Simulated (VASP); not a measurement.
# Ga3BSb2 (P6/mmm) in VASP: notebook

Runs on Ga3BSb2. Level: PBE. Tasks: single point.

All numbers are computed with VASP 6.6.1; they aren't measurements. Logs are shortened: lines on timing, memory, paths and dates and some standing lists are left out, and cuts for length are marked.

## Step 1: The cell of the first run

The structure is hexagonal, space group P6/mmm (No. 191). Conventional cell: a = 5.089 Å, b = 5.089 Å, c = 5.639 Å, α = 90.00°, β = 90.00°, γ = 120.00°. Within 3.7 Å of Ga (site symmetry -6m2) lie 2 Sb at 2.82 Å and 3 Ga at 2.94 Å and 3 B at 2.94 Å. Ga (site symmetry 6/mmm) has 2 B at 2.82 Å and 6 Sb at 2.94 Å within 3.7 Å. Within 3.7 Å of B (site symmetry 6/mmm) lie 8 Ga at 2.82 to 2.94 Å. Within 3.7 Å of Sb (site symmetry -6m2) lie 5 Ga at 2.82 to 2.94 Å and 3 Sb at 2.94 Å.

The cell was generated, and may not be a known phase.

## Step 2: Single point, PBE

File INCAR:

```
ALGO = Normal ; EDIFF = 1E-6
ENCUT = 500 ; GGA = PE
GGA_COMPAT = False ; ISIF = 2
ISMEAR = 0 ; LASPH = True
LCHARG = True ; LELF = True
LREAL = False ; LVHAR = True
LWAVE = False ; NBANDS = 35
NELM = 120 ; PREC = Accurate
SIGMA = 0.2
```

File KPOINTS:

```
k-points
0
Gamma
  4 4 3
```

File POSCAR:

```
Ga3BSb2
1.0
    5.0891617311      0.0000000000      0.0000000000
   -2.5445808656      4.4073433431      0.0000000000
    0.0000000000      0.0000000000      5.6386103267
Ga B Sb
3 1 2
Direct
    0.3333333333      0.6666666667      0.0000000000
    0.6666666667      0.3333333333      0.0000000000
    0.0000000000      0.0000000000      0.5000000000
    0.0000000000      0.0000000000      0.0000000000
    0.3333333333      0.6666666667      0.5000000000
    0.6666666667      0.3333333333      0.5000000000
```

Potentials or basis: VASP PAW PBE potentials, release 64 (Ga_d, B, Sb).

Started as:

```bash
$ cat potpaw_PBE.64/Ga_d/POTCAR potpaw_PBE.64/B/POTCAR potpaw_PBE.64/Sb/POTCAR > POTCAR
$ mpirun -np 1 vasp_std > vasp.out
```

OUTCAR:

```text
EDIFF = 1E-6
   ENCUT = 500
   GGA = PE
   ISIF = 2
   ISMEAR = 0
   LASPH = True
   LREAL = False
   NELM = 120
   PREC = Accurate

 ion  position               nearest neighbor table
   1  0.333  0.667  0.000-   5 2.82   5 2.82
   2  0.667  0.333  0.000-   6 2.82   6 2.82
   3  0.000  0.000  0.500-   5 2.94   6 2.94   6 2.94   5 2.94   6 2.94   5 2.94
   4  0.000  0.000  0.000-
   5  0.333  0.667  0.500-   1 2.82   1 2.82   6 2.94   6 2.94   3 2.94   3 2.94   3 2.94   6 2.94

   6  0.667  0.333  0.500-   2 2.82   2 2.82   5 2.94   5 2.94   3 2.94   3 2.94   3 2.94   5 2.94

  LATTYP: Found a hexagonal cell.
 ALAT       =     5.0891617311
 C/A-ratio  =     1.1079644595

  Lattice vectors:

 A1 = (   5.0891617311,   0.0000000000,   0.0000000000)
 A2 = (  -2.5445808656,   4.4073433431,   0.0000000000)
 A3 = (   0.0000000000,   0.0000000000,   5.6386103267)

Analysis of symmetry for initial positions (statically):
=====================================================================
 Subroutine PRICEL returns:
 Original cell was already a primitive cell.

 Routine SETGRP: Setting up the symmetry group for a
 hexagonal supercell.

 Subroutine GETGRP returns: Found 24 space group operations
 (whereof 24 operations were pure point group operations)
 out of a pool of 24 trial point group operations.

The static configuration has the point symmetry D_6h.

Analysis of symmetry for dynamics (positions and initial velocities):
=====================================================================
 Subroutine PRICEL returns:
 Original cell was already a primitive cell.

 Routine SETGRP: Setting up the symmetry group for a
 hexagonal supercell.

 Subroutine GETGRP returns: Found 24 space group operations
 (whereof 24 operations were pure point group operations)
 out of a pool of 24 trial point group operations.

The dynamic configuration has the point symmetry D_6h.

 Subroutine INISYM returns: Found 24 space group operations
 (whereof 24 operations are pure point group operations),
 and found     1 'primitive' translations

----------------------------------------------------------------------------------------

                                     Primitive cell

  volume of cell :     126.4722

  direct lattice vectors                    reciprocal lattice vectors
     5.089161731  0.000000000  0.000000000     0.196496015  0.113447027  0.000000000
    -2.544580866  4.407343343  0.000000000     0.000000000  0.226894054  0.000000000
     0.000000000  0.000000000  5.638610327     0.000000000  0.000000000  0.177348663

  length of vectors
     5.089161731  5.089161731  5.638610327     0.226894054  0.226894054  0.177348663

  position of ions in fractional coordinates (direct lattice)
     0.333333333  0.666666667  0.000000000
     0.666666667  0.333333333  0.000000000
     0.000000000  0.000000000  0.500000000
     0.000000000  0.000000000  0.000000000
     0.333333333  0.666666667  0.500000000
     0.666666667  0.333333333  0.500000000

  ion indices of the primitive-cell ions
   primitive index   ion index
                 1           1
                 2           2
                 3           3
                 4           4
                 5           5
                 6           6

----------------------------------------------------------------------------------------

 KPOINTS: k-points

Automatic generation of k-mesh.
 Grid dimensions read from file:
 generate k-points for:    4    4    3

 Generating k-lattice:

  Cartesian coordinates                     Fractional coordinates (reciprocal lattice)
     0.049124004  0.028361757  0.000000000     0.250000000  0.000000000  0.000000000
     0.000000000  0.056723514  0.000000000     0.000000000  0.250000000  0.000000000
     0.000000000  0.000000000  0.059116221     0.000000000  0.000000000  0.333333333

  Length of vectors
     0.056723514  0.056723514  0.059116221

  Shift w.r.t. Gamma in fractional coordinates (k-lattice)
     0.000000000  0.000000000  0.000000000

 Subroutine IBZKPT returns following result:
 ===========================================

 Found      8 irreducible k-points:

 Following reciprocal coordinates:
            Coordinates               Weight
  0.000000  0.000000  0.000000      1.000000
  0.250000  0.000000  0.000000      6.000000
  0.500000  0.000000  0.000000      3.000000
  0.250000  0.250000  0.000000      6.000000
  0.000000  0.000000  0.333333      2.000000
  0.250000  0.000000  0.333333     12.000000
  0.500000  0.000000  0.333333      6.000000
  0.250000  0.250000  0.333333     12.000000
   k-points           NKPTS =      8   k-points in BZ     NKDIM =      8   number of bands    NBANDS=     35
   number of dos      NEDOS =    301   number of ions     NIONS =      6
   total plane-waves  NPLWV =  67200
   dimension x,y,z NGX =    40 NGY =   40 NGZ =   42
   dimension x,y,z NGXF=    80 NGYF=   80 NGZF=   84
   ions per type =               3   1   2
   NGX,Y,Z   is equivalent  to a cutoff of  13.07, 13.07, 12.38 a.u.
   NGXF,Y,Z  is equivalent  to a cutoff of  26.13, 26.13, 24.77 a.u.
 SYSTEM =  unknown system
   PREC   = accura    normal or accurate (medium, high low for compatibility)
   ISTART =      0    job   : 0-new  1-cont  2-samecut
   ICHARG =      2    charge: 1-file 2-atom 10-const
   ISPIN  =      1    spin polarized calculation?
   LNONCOLLINEAR =      F non collinear calculations
   LSORBIT =      F    spin-orbit coupling
   LASPH  =      T    aspherical Exc in radial PAW
   ENCUT  =  500.0 eV  36.75 Ry    6.06 a.u.   9.28  9.28 10.28*2*pi/ulx,y,z
   NELM   =    120;   NELMIN=  2; NELMDL= -5     # of ELM steps
   EDIFF  = 0.1E-05   stopping-criterion for ELM
   LREAL  =      F    real-space projection
   EDIFFG = 0.1E-04   stopping-criterion for IOM
   NSW    =      0    number of steps for IOM
   IBRION =     -1    ionic relax: 0-MD 1-quasi-New 2-CG
   NFREE  =      0    steps in history (QN), initial steepest desc. (CG)
   ISIF   =      2    stress and relaxation
   ISYM   =      2    0-nonsym 1-usesym 2-fastsym
   POTIM  = 0.5000    time-step for ionic-motion
   TEBEG  =    0.0;   TEEND  =   0.0 temperature during run
   PSTRESS=    0.0 pullay stress
   NELECT =      52.0000    total number of electrons
   NUPDOWN=      -1.0000    fix difference up-down
   EMIN   =  10.00;   EMAX   =-10.00  energy-range for DOS
   EFERMI =   0.00;   METHOD = LEGACY
   ISMEAR =     0;   SIGMA  =   0.20  broadening in eV -4-tet -1-fermi 0-gaus
   EFERMI_NEDOS =   21; number of points for ismear=-14 and -15
   IALGO  =     38    algorithm
   IMIX   =      4    mixing-type and parameters
     AMIX     =   0.40;   BMIX     =  1.00
     AMIX_MAG =   1.60;   BMIX_MAG =  1.00
  volume/ion in A,a.u.               =      21.08       142.25
  Fermi-wavevector in a.u.,A,eV,Ry     =   1.217337  2.300434 20.162606  1.481910
  Thomas-Fermi vector in A             =   2.352661
   LORBIT       =      0    0 simple, 1 ext, 2 COOP (PROOUT), +10 PAW based schemes
   GGA     = PE    functional components
   LHFCALC =     F    Hartree Fock is set to
   AEXX    =    0.0000 exact exchange contribution
   IVDW    =     0    specifies the selected vdW correction
   LEPSILON=     F    determine dielectric tensor
   LRPA    =     F    only Hartree local field effects (RPA)
 non-spin polarized calculation
 Gauss-broadening in eV      SIGMA  =   0.20
  energy-cutoff  :      500.00
  volume of cell :      126.47
 maximum number of plane-waves:      3230
 NGX is ok and might be reduce to    40

 number of electron      52.0000018 magnetization

 Free energy of the ion-electron system (eV)
  ---------------------------------------------------
  ext. energy  EPLUGINS =         0.00000000
  ---------------------------------------------------
  free energy    TOTEN  =       -19.70205189 eV

  energy without entropy =      -19.63212972  energy(sigma->0) =      -19.66709081

 E-fermi :   6.1029     XC(G=0): -10.3659

 val. band max:        6.0227422387   @ k =   0.2500   0.0000   0.3333
 cond. band min:       6.1250386198   @ k =   0.0000   0.0000   0.3333
 fundamental gap:      0.1022963810
 Fermi energy:         6.1029402837

 k-point     1 :       0.0000    0.0000    0.0000
  band No.  band energies     occupation
      1      -8.8310      2.00000
      2      -8.7594      2.00000
      3      -8.7594      2.00000
      4      -8.7326      2.00000
      5      -8.7326      2.00000
      6      -8.7174      2.00000
[... 27 lines left out ...]
     34      11.3325      0.00000
     35      12.0900      0.00000

 k-point     2 :       0.2500    0.0000    0.0000
  band No.  band energies     occupation
      1      -8.8097      2.00000
      2      -8.7701      2.00000
      3      -8.7624      2.00000
      4      -8.7623      2.00000
      5      -8.7531      2.00000
      6      -8.7237      2.00000
[... 27 lines left out ...]
     34      11.5670      0.00000
     35      11.8076      0.00000

 k-point     3 :       0.5000    0.0000    0.0000
  band No.  band energies     occupation
      1      -8.7977      2.00000
      2      -8.7799      2.00000
      3      -8.7775      2.00000
      4      -8.7768      2.00000
      5      -8.7476      2.00000
      6      -8.7289      2.00000
[... 27 lines left out ...]
     34      11.3699      0.00000
     35      11.5867      0.00000

 k-point     4 :       0.2500    0.2500    0.0000
  band No.  band energies     occupation
      1      -8.8021      2.00000
      2      -8.7863      2.00000
      3      -8.7828      2.00000
      4      -8.7563      2.00000
      5      -8.7484      2.00000
      6      -8.7279      2.00000
[... 27 lines left out ...]
     34      11.8555      0.00000
     35      11.8734      0.00000

 k-point     5 :       0.0000    0.0000    0.3333
  band No.  band energies     occupation
      1      -8.7970      2.00000
      2      -8.7641      2.00000
      3      -8.7641      2.00000
      4      -8.7327      2.00000
      5      -8.7327      2.00000
      6      -8.7142      2.00000
[... 27 lines left out ...]
     34      12.9877      0.00000
     35      13.3600      0.00000

 k-point     6 :       0.2500    0.0000    0.3333
  band No.  band energies     occupation
      1      -8.7882      2.00000
      2      -8.7676      2.00000
      3      -8.7625      2.00000
      4      -8.7610      2.00000
      5      -8.7567      2.00000
      6      -8.7205      2.00000
[... 27 lines left out ...]
     34      11.7571      0.00000
     35      12.2361      0.00000

 k-point     7 :       0.5000    0.0000    0.3333
  band No.  band energies     occupation
      1      -8.7912      2.00000
      2      -8.7802      2.00000
      3      -8.7733      2.00000
      4      -8.7672      2.00000
      5      -8.7480      2.00000
      6      -8.7276      2.00000
[... 27 lines left out ...]
     34      10.5071      0.00000
     35      10.5719      0.00000

 k-point     8 :       0.2500    0.2500    0.3333
  band No.  band energies     occupation
      1      -8.8011      2.00000
      2      -8.7726      2.00000
      3      -8.7722      2.00000
      4      -8.7597      2.00000
      5      -8.7522      2.00000
      6      -8.7288      2.00000
[... 27 lines left out ...]
     34      11.2171      0.00000
     35      11.4574      0.00000

------------------------ aborting loop because EDIFF is reached ----------------------------------------

  FORCE on cell =-STRESS in cart. coord.  units (eV):
  Direction    XX          YY          ZZ          XY          YZ          ZX
  --------------------------------------------------------------------------------------
  -------------------------------------------------------------------------------------
  Total        0.1611193      0.1611193     -0.2427089     -0.0000000     -0.0000000      0.0000000
  in kB        2.0410939      2.0410939     -3.0746881     -0.0000000     -0.0000000      0.0000000
  external PRESSURE =       0.3358332 kB  Pullay stress =       0.0000000 kB

 VOLUME and BASIS-vectors are now :
 -----------------------------------------------------------------------------
  energy-cutoff  :      500.00
  volume of cell :      126.47
      direct lattice vectors                 reciprocal lattice vectors
     5.089161731  0.000000000  0.000000000     0.196496015  0.113447027  0.000000000
    -2.544580866  4.407343343  0.000000000     0.000000000  0.226894054  0.000000000
     0.000000000  0.000000000  5.638610327     0.000000000  0.000000000  0.177348663

 POSITION                                       TOTAL-FORCE (eV/Angst)
 -----------------------------------------------------------------------------------
     -0.00000      2.93823      0.00000        -0.000000     -0.000000      0.000000
      2.54458      1.46911      0.00000         0.000000      0.000000     -0.000000
      0.00000      0.00000      2.81931         0.000000      0.000000     -0.000000
      0.00000      0.00000      0.00000         0.000000      0.000000     -0.000000
     -0.00000      2.93823      2.81931        -0.000000     -0.000000     -0.000000
      2.54458      1.46911      2.81931         0.000000      0.000000     -0.000000
 -----------------------------------------------------------------------------------
    total drift:                                0.000000     -0.000000     -0.000000

  FREE ENERGIE OF THE ION-ELECTRON SYSTEM (eV)
  ---------------------------------------------------
  free  energy   TOTEN  =       -19.7020518899 eV

  energy  without entropy=      -19.6321297229  energy(sigma->0) =      -19.66709081
```

It took 58 s on 1 thread of Intel Xeon (Emerald Rapids), shared host; peak memory 0.25 GiB.

Results:

```
Free energy            : -19.7021 eV
Pressure               : 0.0 GPa
Band gap on the k mesh : zero (bands 26 and 27 overlap by 1.92 eV)
```

Stress tensor (GPa, compression positive):
```
 0.20  0.00  0.00
 0.00  0.20  0.00
 0.00  0.00 -0.31
```

Levels at points of the mesh, in eV from the Fermi level:
```tsv
k point	band 23	band 24	band 25	band 26	band 27	band 28	band 29	band 30
(0.00, 0.00, 0.00)	-2.44	-2.44	-1.00	-0.83	-0.76	0.23	0.44	0.44
(0.50, 0.00, 0.00)	-3.00	-2.26	-1.40	-0.82	1.16	1.25	2.68	3.13
```

Caveat: the k points lie up to 0.37 Å⁻¹ apart, too coarse for converged energies and pressures of a metal; spin-orbit coupling is left out, which moves the levels of the heavy elements.

## Step 3: Single point, PBE

This run uses another cell than the first one, of 31.89 Å³/atom.

File INCAR:

```
ALGO = Normal
EDIFF = 1E-6
ENCUT = 500
GGA = PE
GGA_COMPAT = False
ISIF = 2
ISMEAR = 0
LASPH = True
LCHARG = True
LELF = True
LREAL = False
LVHAR = True
LWAVE = False
NBANDS = 35
NELM = 120
PREC = Accurate
SIGMA = 0.2
```

File KPOINTS:

```
k-points
0
Gamma
  5 5 2
```

File POSCAR:

```
Ga3BSb2
1.0
    4.7188547704      0.0000000000      0.0000000000
   -2.3594273852      4.0866481079      0.0000000000
    0.0000000000      0.0000000000      9.9228712167
Ga B Sb
3 1 2
Direct
    0.0000000000      0.0000000000      0.5000000000
    0.3333333333      0.6666666667      0.5000000000
    0.6666666667      0.3333333333      0.5000000000
    0.0000000000      0.0000000000      0.0000000000
    0.0000000000      0.0000000000      0.7921010251
    0.0000000000      0.0000000000      0.2078989749
```

Potentials or basis: VASP PAW PBE potentials, release 64 (Ga_d, B, Sb).

Started as:

```bash
$ cat potpaw_PBE.64/Ga_d/POTCAR potpaw_PBE.64/B/POTCAR potpaw_PBE.64/Sb/POTCAR > POTCAR
$ mpirun -np 1 vasp_std > vasp.out
```

Run time: 79 s. Hardware: 1 thread of Intel Xeon (Emerald Rapids), shared host; peak memory 0.32 GiB.

It converged, with:

* Free energy: -18.4414 eV
* Pressure: 0.4 GPa
* Largest force: 0.187 eV/Å
* Band gap on the k mesh: zero (bands 26 and 27 overlap by 0.42 eV)

Forces in eV/Å, atoms in the order of the input:
```
Ga   0.000  0.000  0.000
Ga   0.000  0.000  0.000
Ga   0.000  0.000  0.000
B    0.000  0.000  0.000
Sb   0.000  0.000 -0.187
Sb   0.000  0.000  0.187
```

Stress tensor (GPa, compression positive):
```
 0.65  0.00  0.00
 0.00  0.65  0.00
 0.00  0.00 -0.10
```

Levels at points of the mesh, in eV from the Fermi level:
| k point | band 24 | band 25 | band 26 | band 27 | band 28 | band 29 |
| --- | --- | --- | --- | --- | --- | --- |
| (0.00, 0.00, 0.00) | -1.09 | -0.45 | -0.45 | 0.04 | 0.04 | 0.83 |
| (0.00, 0.00, 0.50) | -0.49 | -0.49 | -0.46 | -0.45 | -0.45 | -0.36 |

Caveat: semilocal functionals underestimate gaps, and a narrow one can read as zero; spin-orbit coupling is left out, which moves the levels of the heavy elements.

## Step 4: Single point, PBE

This run uses another cell than the first one, of 32.45 Å³/atom.

File INCAR:

```
SYSTEM = Ga3BSb2
PREC = Accurate
ENCUT = 500
EDIFF = 1E-6
ISMEAR = 0
SIGMA = 0.2
LREAL = .FALSE.
LASPH = .TRUE.
NELM = 120
ALGO = Normal
ISIF = 2
LWAVE = .FALSE.
LCHARG = .FALSE.
GGA = PE
NBANDS = 35
GGA_COMPAT = .FALSE.
```

File KPOINTS:

```
Automatic mesh
0
G
  4 4 3
  0 0 0
```

File POSCAR:

```
Ga3BSb2
1.0
    5.4379007241      0.0000000032      0.0000000000
   -2.7189503648      4.7093601687      0.0000000000
    0.0000000000      0.0000000000      7.6026213701
Ga B Sb
3 1 2
Direct
    0.5000000000      0.0000000000      0.5000000000
    0.0000000000      0.5000000000      0.5000000000
    0.5000000000      0.5000000000      0.5000000000
    0.0000000000      0.0000000000      0.0000000000
    0.0000000000      0.0000000000      0.7240742057
    0.0000000000      0.0000000000      0.2759257943
```

Started as:

```bash
$ cat potpaw_PBE.64/Ga_d/POTCAR potpaw_PBE.64/B/POTCAR potpaw_PBE.64/Sb/POTCAR > POTCAR
$ mpirun -np 1 vasp_std > vasp.out
```

Run time: 38 s. Hardware: 1 thread of Intel Xeon 8481C, shared host; peak memory 0.3 GiB.

The run converged. Its results:

* Free energy: -20.0663 eV
* Pressure: 0.3 GPa
* Largest force: 0.120 eV/Å
* Band gap on the k mesh: zero (bands 26 and 27 overlap by 1.77 eV)

Forces in eV/Å, atoms in the order of the input:
```
Ga   0.000  0.000  0.000
Ga   0.000  0.000  0.000
Ga   0.000  0.000  0.000
B    0.000  0.000  0.000
Sb   0.000  0.000 -0.120
Sb   0.000  0.000  0.120
```

Stress tensor (GPa, compression positive):
```
0.15 0.00 0.00
0.00 0.15 0.00
0.00 0.00 0.45
```

Levels at points of the mesh, in eV from the Fermi level:
```
           k point  band 24  band 25  band 26  band 27  band 28  band 29
(0.00, 0.00, 0.00)    -2.83    -2.21    -0.16    -0.16     0.30     0.30
(0.50, 0.00, 0.00)    -1.28    -0.77    -0.56     0.48     1.66     2.29
```

Caveat: spin-orbit coupling is left out, which moves the levels of the heavy elements.

## Step 5: Summary

```tsv
cell	k mesh	gap on the mesh (eV)	pressure (GPa)	largest force (eV/Å)
a = 5.089, b = 5.089, c = 5.639 Å, angles 90.0, 90.0, 120.0°, 6 atoms, atomic positions A	4 × 4 × 3	none	0.0	-
a = 4.719, b = 4.719, c = 9.923 Å, angles 90.0, 90.0, 120.0°, 6 atoms, atomic positions B	5 × 5 × 2	none	0.4	0.19
a = 5.438, b = 5.438, c = 7.603 Å, angles 90.0, 90.0, 120.0°, 6 atoms, atomic positions C	4 × 4 × 3	none	0.3	0.12
```

Alike in all rows: task single point; level PBE; potentials or basis VASP PAW PBE potentials, release 64 (Ga_d, B, Sb); no spin polarisation; cutoff (eV) 500; smearing gaussian 0.2 eV.

Caveats: some runs use coarse meshes; spin-orbit coupling is left out, which moves the levels of the heavy elements; semilocal functionals underestimate gaps, and a narrow one can read as zero (at least some runs).

Absolute energies hang on the potentials; compare differences alone.

The gap in the log of VASP goes by the Fermi energy; the results here count the filled bands.